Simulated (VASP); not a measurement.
# AlAu2 (I4/mmm) in VASP: notebook, part 2 of 2

VASP 6.6.1. Earlier steps stand in the parts before.

## (3) Single point, LDA

INCAR

```
SYSTEM = AlAu2
  PREC = Accurate
  ENCUT = 520
  EDIFF = 1E-6
  ISMEAR = 0
  SIGMA = 0.15
  LREAL = .False.
  LASPH = .True.
  NELM = 60
  ALGO = Fast
  ISIF = 2
  LWAVE = .False.
  LCHARG = .False.
  GGA = CA
  NBANDS = 20
```

KPOINTS

```
Automatic mesh
0
Gamma
  16 16 16
  0 0 0
```

POSCAR

```
AlAu2
1.0
   -1.6827788245      1.6827788245      4.1734597627
    1.6827788245     -1.6827788245      4.1734597627
    1.6827788245      1.6827788245     -4.1734597627
Al Au
1 2
Direct
    0.0000000000      0.0000000000      0.0000000000
    0.6628181798      0.6628181798      0.0000000000
    0.3371818202      0.3371818202      0.0000000000
```

Potentials or basis: VASP PAW LDA potentials, release 64 (Al, Au).

Run with:

```sh
$ cat potpaw_LDA.64/Al/POTCAR potpaw_LDA.64/Au/POTCAR > POTCAR
$ mpirun -np 1 vasp_std > vasp.out
```

Wall time 18 min (1 thread of Intel Xeon 8259CL, shared host); peak memory 0.38 GiB.

Results (log left out):

| Quantity | Value |
| --- | --- |
| Free energy | -14.1560 eV |
| Pressure | 1.5 GPa |
| Largest force | 0.329 eV/Å |
| Band gap on the k mesh | zero (an odd number of electrons rules out a gap without spin polarisation) |

Forces in eV/Å, atoms in the order of the input:
```
Al   0.000  0.000  0.000
Au   0.000  0.000 -0.329
Au   0.000  0.000  0.329
```

Stress tensor (GPa, compression positive):
```
1.14 0.00 0.00
0.00 1.14 0.00
0.00 0.00 2.11
```

Levels at points of the mesh, in eV from the Fermi level:
| k point | band 10 | band 11 | band 12 | band 13 | band 14 | band 15 | band 16 | band 17 |
| --- | --- | --- | --- | --- | --- | --- | --- | --- |
| (0.00, 0.00, 0.00) | -4.89 | -3.32 | -0.32 | 1.93 | 6.03 | 6.03 | 6.43 | 6.43 |
| (0.50, 0.00, 0.00) | -3.41 | -3.19 | -3.02 | -2.06 | 2.22 | 7.23 | 7.79 | 8.34 |
| (0.50, 0.50, 0.00) | -3.56 | -3.22 | -1.49 | 0.76 | 0.95 | 2.20 | 2.39 | 6.44 |
| (0.50, 0.50, 0.50) | -3.63 | -3.58 | -2.79 | 2.34 | 2.34 | 6.82 | 7.27 | 7.82 |

Caveat: spin-orbit coupling is left out, which moves the levels of the heavy elements.

## (4) Single point, LDA

INCAR

```
SYSTEM = AlAu2
ALGO = Fast
EDIFF = 1E-6
ENCUT = 520
GGA = CA
ISIF = 2
ISMEAR = 0
LASPH = .TRUE.
LCHARG = .FALSE.
LREAL = .FALSE.
LWAVE = .FALSE.
NBANDS = 20
NELM = 80
PREC = Accurate
SIGMA = 0.15
```

KPOINTS

```
k-points
0
G
  16 16 16
  0 0 0
```

POSCAR

```
AlAu2
1.0
   -1.6827788245      1.6827788245      4.1734597627
    1.6827788245     -1.6827788245      4.1734597627
    1.6827788245      1.6827788245     -4.1734597627
Al Au
1 2
Direct
    0.0000000000      0.0000000000      0.0000000000
    0.6397166978      0.6397166978      0.0000000000
    0.3602833022      0.3602833022      0.0000000000
```

Potentials or basis: VASP PAW LDA potentials, release 64 (Al, Au).

Run with:

```sh
$ cat potpaw_LDA.64/Al/POTCAR potpaw_LDA.64/Au/POTCAR > POTCAR
$ mpirun -np 1 vasp_std > vasp.out
```

OUTCAR:

```text
SYSTEM = AlAu2
   EDIFF = 1E-6
   ENCUT = 520
   GGA = CA
   ISIF = 2
   ISMEAR = 0
   LASPH = .TRUE.
   LREAL = .FALSE.
   NELM = 80
   PREC = Accurate

 ion  position               nearest neighbor table
   1  0.000  0.000  0.000-   2 2.65   3 2.65   2 2.65   3 2.65   2 2.65   3 2.65   3 2.65   2 2.65
                             2 3.01   3 3.01
   2  0.640  0.640  0.000-   3 2.33   1 2.65   1 2.65   1 2.65   1 2.65   1 3.01   3 3.01   3 3.01
                             3 3.01   3 3.01
[... 754 lines left out ...]
  Direction    XX          YY          ZZ          XY          YZ          ZX
  --------------------------------------------------------------------------------------
  -------------------------------------------------------------------------------------
  Total       -0.0213906     -0.0213906     12.2200322      0.0000000     -0.0000000     -0.0000000
  in kB       -0.7249759     -0.7249759    414.1642738      0.0000000     -0.0000000     -0.0000000
  external PRESSURE =     137.5714407 kB  Pullay stress =       0.0000000 kB

 VOLUME and BASIS-vectors are now :
 -----------------------------------------------------------------------------
  energy-cutoff  :      520.00
  volume of cell :       47.27
      direct lattice vectors                 reciprocal lattice vectors
    -1.682778824  1.682778824  4.173459763     0.000000000  0.297127580  0.119804677
     1.682778824 -1.682778824  4.173459763     0.297127580  0.000000000  0.119804677
     1.682778824  1.682778824 -4.173459763     0.297127580  0.297127580  0.000000000

 POSITION                                       TOTAL-FORCE (eV/Angst)
 -----------------------------------------------------------------------------------
      0.00000      0.00000      0.00000        -0.000000     -0.000000     -0.000000
      0.00000      0.00000      5.33966         0.000000      0.000000      6.410483
      0.00000      0.00000      3.00726        -0.000000     -0.000000     -6.410483
 -----------------------------------------------------------------------------------
    total drift:                                0.000000     -0.000000      0.000000

  FREE ENERGIE OF THE ION-ELECTRON SYSTEM (eV)
  ---------------------------------------------------
  free  energy   TOTEN  =       -13.2509355919 eV

  energy  without entropy=      -13.2431752231  energy(sigma->0) =      -13.24705541
```

OSZICAR:

```text
N       E                     dE             d eps       ncg     rms          rms(c)
DAV:   1     0.129488659695E+03    0.12949E+03   -0.11922E+04 14112   0.113E+03
DAV:   2    -0.114379536602E+02   -0.14093E+03   -0.13458E+03 15384   0.251E+02
DAV:   3    -0.146959124269E+02   -0.32580E+01   -0.32392E+01 16380   0.375E+01
DAV:   4    -0.147144904792E+02   -0.18578E-01   -0.18576E-01 15228   0.319E+00
DAV:   5    -0.147146751190E+02   -0.18464E-03   -0.18464E-03 16036   0.332E-01    0.167E+01
RMM:   6    -0.133474741015E+02    0.13672E+01   -0.31411E+00 13969   0.115E+01    0.986E+00
RMM:   7    -0.132751514795E+02    0.72323E-01   -0.17313E-01 14532   0.266E+00    0.479E+00
RMM:   8    -0.132511161647E+02    0.24035E-01   -0.21672E-02 14509   0.992E-01    0.337E-01
RMM:   9    -0.132510267076E+02    0.89457E-04   -0.32900E-03 15275   0.375E-01    0.159E-01
RMM:  10    -0.132509315528E+02    0.95155E-04   -0.68421E-04 15350   0.177E-01    0.444E-02
RMM:  11    -0.132509339187E+02   -0.23658E-05   -0.94179E-05 15339   0.668E-02    0.202E-02
RMM:  12    -0.132509353675E+02   -0.14489E-05   -0.22606E-05 15288   0.286E-02    0.824E-03
RMM:  13    -0.132509355919E+02   -0.22438E-06   -0.39384E-06 12269   0.123E-02
   1 F= -.13250936E+02 E0= -.13247055E+02  d E =-.776037E-02
```

stdout:

```text
POSCAR found type information on POSCAR AlAu
 POSCAR found :  2 types and       3 ions
 scaLAPACK will be used
 LDA part: xc-table for (Slater(with rela. corr.)+CA(PZ))
 , standard interpolation
 POSCAR, INCAR and KPOINTS ok, starting setup
 FFT: planning ... GRIDC
 FFT: planning ... GRID_SOFT
 FFT: planning ... GRID
 WAVECAR not read
 entering main loop
```

Wall time 20 min (1 thread of Intel Xeon 8259CL, shared host); peak memory 0.38 GiB.

Results:

```
Free energy            : -13.2509 eV
Pressure               : 13.8 GPa
Largest force          : 6.410 eV/Å
Band gap on the k mesh : zero (an odd number of electrons rules out a gap without spin polarisation)
```

Forces in eV/Å, atoms in the order of the input:
```
Al   0.000  0.000  0.000
Au   0.000  0.000  6.410
Au   0.000  0.000 -6.410
```

Caveat: the stress differs along the axes, from -0 to 41 GPa; spin-orbit coupling is left out, which moves the levels of the heavy elements; forces of over 1 eV/Å act on the atoms, so gaps and moduli don't describe the material at rest.

## (5) Single point, LDA

INCAR

```
PREC     = Accurate       # precision mode
ENCUT    = 520            # plane-wave cutoff, eV
EDIFF    = 1E-7           # SCF threshold, eV
ISMEAR   = 0              # smearing method
SIGMA    = 0.15           # smearing width, eV
LREAL    = F              # projectors in reciprocal space
LASPH    = T              # aspherical terms in the spheres
NELM     = 80             # most SCF steps
ALGO     = Fast           # electronic algorithm
ISIF     = 2              # what is computed and relaxed
LWAVE    = F              # write WAVECAR
LCHARG   = F              # write CHGCAR
GGA      = CA             # functional
NBANDS   = 20             # bands
```

KPOINTS

```
regular mesh
0
Gamma
  16 16 16
```

POSCAR

```
AlAu2
1.0
   -1.6523234788      1.6523234788      4.3287266251
    1.6523234788     -1.6523234788      4.3287266251
    1.6523234788      1.6523234788     -4.3287266251
Al Au
1 2
Direct
    0.0000000000      0.0000000000      0.0000000000
    0.6628181798      0.6628181798      0.0000000000
    0.3371818202      0.3371818202      0.0000000000
```

Run with:

```sh
$ cat potpaw_LDA.64/Al/POTCAR potpaw_LDA.64/Au/POTCAR > POTCAR
$ mpirun -np 1 vasp_std > vasp.out
```

Run time: 28 min. Hardware: 1 thread of Intel Xeon 8259CL, shared host; peak memory 0.4 GiB.

Results (log left out):

```
Free energy            : -14.1380 eV
Pressure               : 0.6 GPa
Largest force          : 0.830 eV/Å
Band gap on the k mesh : zero (an odd number of electrons rules out a gap without spin polarisation)
```

Forces in eV/Å, atoms in the order of the input:
```
Al   0.000  0.000  0.000
Au   0.000  0.000 -0.830
Au   0.000  0.000  0.830
```

Stress tensor (GPa, compression positive):
```
 1.88  0.00  0.00
 0.00  1.88  0.00
 0.00  0.00 -2.10
```

Levels at points of the mesh, in eV from the Fermi level:
| k point | band 9 | band 10 | band 11 | band 12 | band 13 | band 14 | band 15 | band 16 |
| --- | --- | --- | --- | --- | --- | --- | --- | --- |
| (0.00, 0.00, 0.00) | -4.92 | -4.92 | -3.38 | -0.93 | 0.95 | 6.14 | 6.14 | 6.63 |
| (0.50, 0.00, 0.00) | -3.86 | -3.35 | -3.28 | -3.01 | -2.27 | 1.84 | 7.48 | 7.77 |
| (0.50, 0.50, 0.00) | -3.61 | -3.51 | -3.10 | -1.26 | 0.61 | 1.03 | 2.30 | 2.42 |
| (0.50, 0.50, 0.50) | -3.66 | -3.66 | -3.58 | -2.89 | 2.74 | 2.74 | 6.67 | 7.13 |

Caveat: spin-orbit coupling is left out, which moves the levels of the heavy elements.

## (6) Summary

```csv
cell,further INCAR settings,gap on the mesh (eV),pressure (GPa),largest force (eV/Å)
"a = 5.094 Å, angles 143.1, 143.1, 53.1°, 3 atoms, atomic positions A",ALGO = Fast; EDIFF = 1e-07; NBANDS = 20,none,1.9,1.37
"a = 4.804 Å, angles 139.0, 139.0, 59.4°, 3 atoms, atomic positions B",ALGO = Fast; EDIFF = 1e-06; NBANDS = 20,none,1.5,0.33
"a = 4.804 Å, angles 139.0, 139.0, 59.4°, 3 atoms, atomic positions C",ALGO = Fast; EDIFF = 1e-06; NBANDS = 20,none,13.8,6.41
"a = 4.919 Å, angles 140.7, 140.7, 56.7°, 3 atoms, atomic positions B",ALGO = Fast; EDIFF = 1e-07; NBANDS = 20,none,0.6,0.83
```

Alike in all rows: task single point; level LDA; potentials or basis VASP PAW LDA potentials, release 64 (Al, Au); no spin polarisation; k mesh 16 × 16 × 16; cutoff (eV) 520; smearing gaussian 0.15 eV.

Caveats: spin-orbit coupling is left out, which moves the levels of the heavy elements; forces of over 1 eV/Å act on the atoms, so gaps and moduli don't describe the material at rest (at least some runs); the stress differs along the axes, from -0 to 41 GPa (at least some runs).

Absolute energies hang on the potentials; compare differences alone.
